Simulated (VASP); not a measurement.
# MoS2 in VASP: single point with PBEsol

Aim: the single point of MoS2 with PBEsol.

Everything below comes from runs of VASP 6.6.1. Logs are shortened: lines on timing, memory, paths and dates and some standing lists are left out, and cuts for length are marked.

## Step 1: The cell of the first run

The cell holds a slab with vacuum, 6 atoms: a = 3.185 Å, b = 3.185 Å, c = 21.671 Å, α = 90.00°, β = 90.00°, γ = 120.00°.

## Step 2: Single point, PBEsol

File INCAR:

```
ALGO = Normal
EDIFF = 1E-6
ENCUT = 500
GGA = PS
GGA_COMPAT = False
ISIF = 2
ISMEAR = 1
LASPH = True
LCHARG = False
LREAL = False
LWAVE = False
NBANDS = 35
NELM = 120
PREC = Accurate
SIGMA = 0.1
```

File KPOINTS:

```
k-points
0
Gamma
  8 8 1
```

File POSCAR:

```
MoS2
1.0
    3.1845400000      0.0000000000      0.0000000000
   -1.5922700000      2.7578900000      0.0000000000
    0.0000000000      0.0000000000     21.6705300000
Mo S
2 4
Direct
    0.6666666667      0.3333333333      0.1488400000
    0.3333333333      0.6666666667      0.8511600000
    0.3333333333      0.6666666667      0.2203700000
    0.6666666667      0.3333333333      0.9227500000
    0.3333333333      0.6666666667      0.0772500000
    0.6666666667      0.3333333333      0.7796300000
```

Potentials or basis: VASP PAW PBE potentials, release 64 (Mo_sv, S).

Started as:

```
> cat potpaw_PBE.64/Mo_sv/POTCAR potpaw_PBE.64/S/POTCAR > POTCAR
> mpirun -np 1 vasp_std > vasp.out
```

OUTCAR:

```text
EDIFF = 1E-6
   ENCUT = 500
   GGA = PS
   ISIF = 2
   ISMEAR = 1
   LASPH = True
   LREAL = False
   NELM = 120
   PREC = Accurate

 ion  position               nearest neighbor table
   1  0.667  0.333  0.149-   3 2.40   3 2.40   3 2.40   5 2.41   5 2.41   5 2.41
   2  0.333  0.667  0.851-   6 2.40   6 2.40   6 2.40   4 2.41   4 2.41   4 2.41
   3  0.333  0.667  0.220-   1 2.40   1 2.40   1 2.40
   4  0.667  0.333  0.923-   2 2.41   2 2.41   2 2.41
   5  0.333  0.667  0.077-   1 2.41   1 2.41   1 2.41
   6  0.667  0.333  0.780-   2 2.40   2 2.40   2 2.40

  LATTYP: Found a hexagonal cell.
 ALAT       =     3.1845400000
 C/A-ratio  =     6.8049168797

  Lattice vectors:

 A1 = (   3.1845400000,   0.0000000000,   0.0000000000)
 A2 = (  -1.5922700000,   2.7578900000,   0.0000000000)
 A3 = (   0.0000000000,   0.0000000000,  21.6705300000)

Analysis of symmetry for initial positions (statically):
=====================================================================
 Subroutine PRICEL returns:
 Original cell was already a primitive cell.

 Routine SETGRP: Setting up the symmetry group for a
 hexagonal supercell.

 Subroutine GETGRP returns: Found 12 space group operations
 (whereof 12 operations were pure point group operations)
 out of a pool of 24 trial point group operations.

The static configuration has the point symmetry D_3d.

Analysis of symmetry for dynamics (positions and initial velocities):
=====================================================================
 Subroutine PRICEL returns:
 Original cell was already a primitive cell.

 Routine SETGRP: Setting up the symmetry group for a
 hexagonal supercell.

 Subroutine GETGRP returns: Found 12 space group operations
 (whereof 12 operations were pure point group operations)
 out of a pool of 24 trial point group operations.

The dynamic configuration has the point symmetry D_3d.

 Subroutine INISYM returns: Found 12 space group operations
 (whereof 12 operations are pure point group operations),
 and found     1 'primitive' translations

----------------------------------------------------------------------------------------

                                     Primitive cell

  volume of cell :     190.3238

  direct lattice vectors                    reciprocal lattice vectors
     3.184540000  0.000000000  0.000000000     0.314017095  0.181298021  0.000000000
    -1.592270000  2.757890000  0.000000000     0.000000000  0.362596043  0.000000000
     0.000000000  0.000000000 21.670530000     0.000000000  0.000000000  0.046145618

  length of vectors
     3.184540000  3.184537801 21.670530000     0.362595792  0.362596043  0.046145618

  position of ions in fractional coordinates (direct lattice)
     0.666666667  0.333333333  0.148840000
     0.333333333  0.666666667  0.851160000
     0.333333333  0.666666667  0.220370000
     0.666666667  0.333333333  0.922750000
     0.333333333  0.666666667  0.077250000
     0.666666667  0.333333333  0.779630000

  ion indices of the primitive-cell ions
   primitive index   ion index
                 1           1
                 2           2
                 3           3
                 4           4
                 5           5
                 6           6

----------------------------------------------------------------------------------------

 KPOINTS: k-points

Automatic generation of k-mesh.
 Grid dimensions read from file:
 generate k-points for:    8    8    1

 Generating k-lattice:

  Cartesian coordinates                     Fractional coordinates (reciprocal lattice)
     0.039252137  0.022662253  0.000000000     0.125000000  0.000000000  0.000000000
     0.000000000  0.045324505  0.000000000     0.000000000  0.125000000  0.000000000
     0.000000000  0.000000000  0.046145618     0.000000000  0.000000000  1.000000000

  Length of vectors
     0.045324474  0.045324505  0.046145618

  Shift w.r.t. Gamma in fractional coordinates (k-lattice)
     0.000000000  0.000000000  0.000000000

 Subroutine IBZKPT returns following result:
 ===========================================

 Found     10 irreducible k-points:

 Following reciprocal coordinates:
            Coordinates               Weight
  0.000000  0.000000  0.000000      1.000000
  0.125000  0.000000  0.000000      6.000000
  0.250000  0.000000  0.000000      6.000000
  0.375000  0.000000  0.000000      6.000000
  0.500000  0.000000  0.000000      3.000000
  0.125000  0.125000  0.000000      6.000000
  0.250000  0.125000  0.000000     12.000000
  0.375000  0.125000  0.000000     12.000000
  0.250000  0.250000  0.000000      6.000000
  0.375000  0.250000  0.000000      6.000000
   k-points           NKPTS =     10   k-points in BZ     NKDIM =     10   number of bands    NBANDS=     35
   number of dos      NEDOS =    301   number of ions     NIONS =      6
   total plane-waves  NPLWV =  92160
   dimension x,y,z NGX =    24 NGY =   24 NGZ =  160
   dimension x,y,z NGXF=    48 NGYF=   48 NGZF=  320
   ions per type =               2   4
   NGX,Y,Z   is equivalent  to a cutoff of  12.53, 12.53, 12.27 a.u.
   NGXF,Y,Z  is equivalent  to a cutoff of  25.06, 25.06, 24.55 a.u.
 SYSTEM =  unknown system
   PREC   = accura    normal or accurate (medium, high low for compatibility)
   ISTART =      0    job   : 0-new  1-cont  2-samecut
   ICHARG =      2    charge: 1-file 2-atom 10-const
   ISPIN  =      1    spin polarized calculation?
   LNONCOLLINEAR =      F non collinear calculations
   LSORBIT =      F    spin-orbit coupling
   LASPH  =      T    aspherical Exc in radial PAW
   ENCUT  =  500.0 eV  36.75 Ry    6.06 a.u.   5.81  5.81 39.51*2*pi/ulx,y,z
   NELM   =    120;   NELMIN=  2; NELMDL= -5     # of ELM steps
   EDIFF  = 0.1E-05   stopping-criterion for ELM
   LREAL  =      F    real-space projection
   EDIFFG = 0.1E-04   stopping-criterion for IOM
   NSW    =      0    number of steps for IOM
   IBRION =     -1    ionic relax: 0-MD 1-quasi-New 2-CG
   NFREE  =      0    steps in history (QN), initial steepest desc. (CG)
   ISIF   =      2    stress and relaxation
   ISYM   =      2    0-nonsym 1-usesym 2-fastsym
   POTIM  = 0.5000    time-step for ionic-motion
   TEBEG  =    0.0;   TEEND  =   0.0 temperature during run
   PSTRESS=    0.0 pullay stress
   NELECT =      52.0000    total number of electrons
   NUPDOWN=      -1.0000    fix difference up-down
   EMIN   =  10.00;   EMAX   =-10.00  energy-range for DOS
   EFERMI =   0.00;   METHOD = LEGACY
   ISMEAR =     1;   SIGMA  =   0.10  broadening in eV -4-tet -1-fermi 0-gaus
   EFERMI_NEDOS =   21; number of points for ismear=-14 and -15
   IALGO  =     38    algorithm
   IMIX   =      4    mixing-type and parameters
     AMIX     =   0.40;   BMIX     =  1.00
     AMIX_MAG =   1.60;   BMIX_MAG =  1.00
  volume/ion in A,a.u.               =      31.72       214.06
  Fermi-wavevector in a.u.,A,eV,Ry     =   1.062294  2.007445 15.353758  1.128469
  Thomas-Fermi vector in A             =   2.197740
   LORBIT       =      0    0 simple, 1 ext, 2 COOP (PROOUT), +10 PAW based schemes
   GGA     = PS    functional components
   LHFCALC =     F    Hartree Fock is set to
   AEXX    =    0.0000 exact exchange contribution
   IVDW    =     0    specifies the selected vdW correction
   LEPSILON=     F    determine dielectric tensor
   LRPA    =     F    only Hartree local field effects (RPA)
 non-spin polarized calculation
 Methfessel and Paxton  Order N= 1 SIGMA  =   0.10
  energy-cutoff  :      500.00
  volume of cell :      190.32
 maximum number of plane-waves:      4850
 NGX is ok and might be reduce to    24

 number of electron      52.0000005 magnetization

 Free energy of the ion-electron system (eV)
  ---------------------------------------------------
  ext. energy  EPLUGINS =         0.00000000
  ---------------------------------------------------
  free energy    TOTEN  =       -46.83922465 eV

  energy without entropy =      -46.83931534  energy(sigma->0) =      -46.83925488

 E-fermi :   1.6528     XC(G=0):  -6.6780

 val. band max:        1.5686485899   @ k =   0.0000   0.0000   0.0000
 cond. band min:       3.0051609855   @ k =   0.3750   0.2500   0.0000
 fundamental gap:      1.4365123956
 Fermi energy:         1.6528319737

 k-point     1 :       0.0000    0.0000    0.0000
  band No.  band energies     occupation
      1     -59.5640      2.00000
      2     -59.5640      2.00000
      3     -33.7433      2.00000
      4     -33.7433      2.00000
      5     -33.5333      2.00000
      6     -33.5333      2.00000
[... 27 lines left out ...]
     34       4.2772      0.00000
     35       6.6523      0.00000

 k-point     2 :       0.1250    0.0000    0.0000
  band No.  band energies     occupation
      1     -59.5585      2.00000
      2     -59.5585      2.00000
      3     -33.7323      2.00000
      4     -33.7323      2.00000
      5     -33.5898      2.00000
      6     -33.5898      2.00000
[... 27 lines left out ...]
     34       4.3574      0.00000
     35       7.0007      0.00000

 k-point     3 :       0.2500    0.0000    0.0000
  band No.  band energies     occupation
      1     -59.5452      2.00000
      2     -59.5451      2.00000
      3     -33.7241      2.00000
      4     -33.7241      2.00000
      5     -33.7055      2.00000
      6     -33.7055      2.00000
[... 27 lines left out ...]
     34       5.0437      0.00000
     35       7.8408      0.00000
[... 191 lines left out ...]
 k-point     9 :       0.2500    0.2500    0.0000
  band No.  band energies     occupation
      1     -59.5262      2.00000
      2     -59.5262      2.00000
      3     -33.8402      2.00000
      4     -33.8402      2.00000
      5     -33.6919      2.00000
      6     -33.6919      2.00000
[... 27 lines left out ...]
     34       5.9711      0.00000
     35       8.7388      0.00000

 k-point    10 :       0.3750    0.2500    0.0000
  band No.  band energies     occupation
      1     -59.5223      2.00000
      2     -59.5223      2.00000
      3     -33.8449      2.00000
      4     -33.8448      2.00000
      5     -33.7350      2.00000
      6     -33.7350      2.00000
[... 27 lines left out ...]
     34       6.0487      0.00000
     35       7.9870      0.00000

------------------------ aborting loop because EDIFF is reached ----------------------------------------

  FORCE on cell =-STRESS in cart. coord.  units (eV):
  Direction    XX          YY          ZZ          XY          YZ          ZX
  --------------------------------------------------------------------------------------
  -------------------------------------------------------------------------------------
  Total       -2.8019523     -2.8019471     -0.9369021      0.0000000      0.0000000      0.0000000
  in kB      -23.5872949    -23.5872515     -7.8869961      0.0000000      0.0000000      0.0000000
  external PRESSURE =     -18.3538475 kB  Pullay stress =       0.0000000 kB

 VOLUME and BASIS-vectors are now :
 -----------------------------------------------------------------------------
  energy-cutoff  :      500.00
  volume of cell :      190.32
      direct lattice vectors                 reciprocal lattice vectors
     3.184540000  0.000000000  0.000000000     0.314017095  0.181298021  0.000000000
    -1.592270000  2.757890000  0.000000000     0.000000000  0.362596043  0.000000000
     0.000000000  0.000000000 21.670530000     0.000000000  0.000000000  0.046145618

 POSITION                                       TOTAL-FORCE (eV/Angst)
 -----------------------------------------------------------------------------------
      1.59227      0.91930      3.22544        -0.000000     -0.000000     -0.007805
     -0.00000      1.83859     18.44509         0.000000      0.000000      0.007805
     -0.00000      1.83859      4.77553         0.000000      0.000000     -0.128563
      1.59227      0.91930     19.99648        -0.000000     -0.000000     -0.114725
     -0.00000      1.83859      1.67405        -0.000000     -0.000000      0.114725
      1.59227      0.91930     16.89500         0.000000      0.000000      0.128563
 -----------------------------------------------------------------------------------
    total drift:                                0.000000     -0.000000      0.000000

  FREE ENERGIE OF THE ION-ELECTRON SYSTEM (eV)
  ---------------------------------------------------
  free  energy   TOTEN  =       -46.8392246457 eV

  energy  without entropy=      -46.8393153353  energy(sigma->0) =      -46.83925488
```

Wall time 82 s (1 thread of Intel Xeon 8481C, shared host); peak memory 0.3 GiB.

Results:

```
Free energy            : -46.8392 eV
Largest force          : 0.129 eV/Å
Band gap on the k mesh : 1.44 eV (least direct gap 1.95 eV)
```

Forces in eV/Å, atoms in the order of the input:
```
Mo   0.000  0.000 -0.008
Mo   0.000  0.000  0.008
S    0.000  0.000 -0.129
S    0.000  0.000 -0.115
S    0.000  0.000  0.115
S    0.000  0.000  0.129
```

Levels at points of the mesh, in eV from the valence-band top:
```csv
k point,band 23,band 24,band 25,band 26,band 27,band 28,band 29,band 30
"(0.00, 0.00, 0.00)",-1.92,-1.71,-0.50,0.00,2.39,2.39,2.40,2.40
"(0.50, 0.00, 0.00)",-1.40,-1.35,-1.04,-1.01,1.85,1.87,2.34,2.43
```

Caveat: there is no dipole correction, which matters where the two faces differ; the PAW data sets were made with another functional, which shifts forces and pressure a little.
